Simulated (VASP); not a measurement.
Input of a VASP 6.6.1 run:

File INCAR:

```
PREC = Accurate
ENCUT = 600
EDIFF = 1E-7
ISMEAR = 0
SIGMA = 0.2
LREAL = False
LASPH = True
NELM = 120
ALGO = Normal
ISIF = 3
LWAVE = False
LCHARG = False
GGA = PE
IBRION = 2
NSW = 36
EDIFFG = -0.08
GGA_COMPAT = False
NELMIN = 4
```

Contents of KPOINTS:

```
Automatic mesh
0
Gamma
  3 3 3
```

POSCAR

```
Mg6ZrN
1.0
    4.9636521300      0.0000000000      0.0000000000
    0.0000000000      4.9636521300      0.0000000000
    0.0000000000      0.0000000000      4.9636521300
Mg Zr N
6 1 1
Direct
    0.0000000000      0.5000000000      0.7494450200
    0.5000000000      0.2505549800      0.0000000000
    0.7494450200      0.0000000000      0.5000000000
    0.0000000000      0.5000000000      0.2505549800
    0.5000000000      0.7494450200      0.0000000000
    0.2505549800      0.0000000000      0.5000000000
    0.0000000000      0.0000000000      0.0000000000
    0.5000000000      0.5000000000      0.5000000000
```

Potentials or basis: VASP PAW PBE potentials, release 64 (Mg, Zr_sv, N).

Launch:

```console
$ cat potpaw_PBE.64/Mg/POTCAR potpaw_PBE.64/Zr_sv/POTCAR potpaw_PBE.64/N/POTCAR > POTCAR
$ mpirun -np 1 vasp_std > vasp.out
```

Problem. What does it give for the relaxed volume?

Solution. 20.49 Å³/atom.

Problem. Predict the band gap on the k mesh.

Solution. Zero (an odd number of electrons rules out a gap without spin polarisation).

Problem. What does it give for the space group after relaxing (to 0.1 Å)?

Solution. Pm-3 (No. 200).

Forces in eV/Å, atoms in the order of the input:
```
Mg   0.000  0.000  0.020
Mg   0.000 -0.020  0.000
Mg   0.020  0.000  0.000
Mg   0.000  0.000 -0.020
Mg   0.000  0.020  0.000
Mg  -0.020  0.000  0.000
Zr   0.000  0.000  0.000
N    0.000  0.000  0.000
```

Caveat: the k points lie up to 0.38 Å⁻¹ apart in the final cell, too coarse for converged energies and pressures of a metal; the volume moved by over 15 % at a fixed basis, so the end points are rough.

The PBE cell relaxation behind this (8 atoms in its input) took 91 s (wall time) on one MPI rank of Intel Xeon 8481C. The host was shared with other jobs.
